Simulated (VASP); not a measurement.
Here is a VASP 6.6.1 calculation.

INCAR

```
PREC = Accurate
ENCUT = 600
EDIFF = 1E-6
ISMEAR = -1
SIGMA = 0.02
LREAL = F
LASPH = T
NELM = 120
ALGO = Normal
ISIF = 2
LWAVE = F
LCHARG = T
GGA = PE
LELF = T
LVHAR = T
NBANDS = 16
GGA_COMPAT = F
```

Contents of KPOINTS:

```
Automatic mesh
0
Gamma
  13 13 12
```

Contents of POSCAR:

```
WC
1.0
    2.9635046684      0.0000000000      0.0000000000
   -1.4817523342      2.5664704942      0.0000000000
    0.0000000000      0.0000000000      2.8922337321
W C
1 1
Direct
    0.0000000000      0.0000000000      0.0000000000
    0.6666666667      0.3333333333      0.5000000000
```

Potentials or basis: VASP PAW PBE potentials, release 64 (W_sv, C).

The run is started by

```sh
$ cat potpaw_PBE.64/W_sv/POTCAR potpaw_PBE.64/C/POTCAR > POTCAR
$ mpirun -np 1 vasp_std > vasp.out
```

Estimate the pressure.

-14.8 GPa.

What does it give for the band gap on the k mesh?

Zero (bands 9 and 10 overlap by 1.19 eV).

Stress tensor (GPa, compression positive):
```
-13.58   0.00   0.00
  0.00 -13.58   0.00
  0.00   0.00 -17.12
```

Caveat: the cell stands under tension; spin-orbit coupling is left out, which moves the levels of the heavy elements.

Run time: the PBE single point behind this (2 atoms in its input) took 24 s of wall time on one MPI rank of Intel Xeon 8481C. The host was shared with other jobs, which can slow a run.
